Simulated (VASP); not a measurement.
Runs of VASP 6.6.1 on Ta2N. The structure is that of space group P-3m1 (No. 164), or close to it. The cells are those of the table. 

```csv
cell,gap on the mesh (eV),pressure (GPa),largest force (eV/Å)
"a = 2.977, b = 2.977, c = 5.262 Å, angles 90.0, 90.0, 120.0°, 3 atoms",none,-3.6,0.68
"a = 3.162, b = 3.162, c = 4.665 Å, angles 90.0, 90.0, 120.0°, 3 atoms",none,(a),0.49
"a = 3.037, b = 3.037, c = 5.055 Å, angles 90.0, 90.0, 120.0°, 3 atoms",none,-4.8,0.35
"a = 3.068, b = 3.068, c = 4.955 Å, angles 90.0, 90.0, 120.0°, 3 atoms",none,-5.1,0.16
"a = 3.099, b = 3.099, c = 4.856 Å, angles 90.0, 90.0, 120.0°, 3 atoms",none,-5.1,0.06
```

Alike in all rows: task single point; level PBEsol; potentials or basis VASP PAW PBE potentials, release 64 (Ta_pv, N); no spin polarisation; k mesh 18 × 18 × 10; cutoff (eV) 520; smearing gaussian 0.15 eV.

Question: Fill in the values left out.

Answer: (a) -4.6.

Caveats: the PAW data sets were made with another functional, which shifts forces and pressure a little; spin-orbit coupling is left out, which moves the levels of the heavy elements; the stress differs along the axes, from -19 to 4 GPa (at least some runs); the stress differs along the axes, from -9 to 5 GPa (at least some runs); the stress differs along the axes, from -13 to -1 GPa (at least some runs); the stress differs along the axes, from -9 to -3 GPa (at least some runs); the cell stands under tension (at least some runs).

A k mesh can miss the band edges, and the runs leave out spin-orbit coupling on Ta.

A gap of «none» marks levels without a gap at the run's occupations.

Cost: 5 timed runs behind this (PBEsol single point; inputs of 3 atoms) needed 6.2 to 10 min of wall time each (median 7.1 min), on one MPI rank of virtual AMD Turin. Launch command: `mpirun -np 1 vasp_std > vasp.out`. The hosts were shared, so the times are rough.
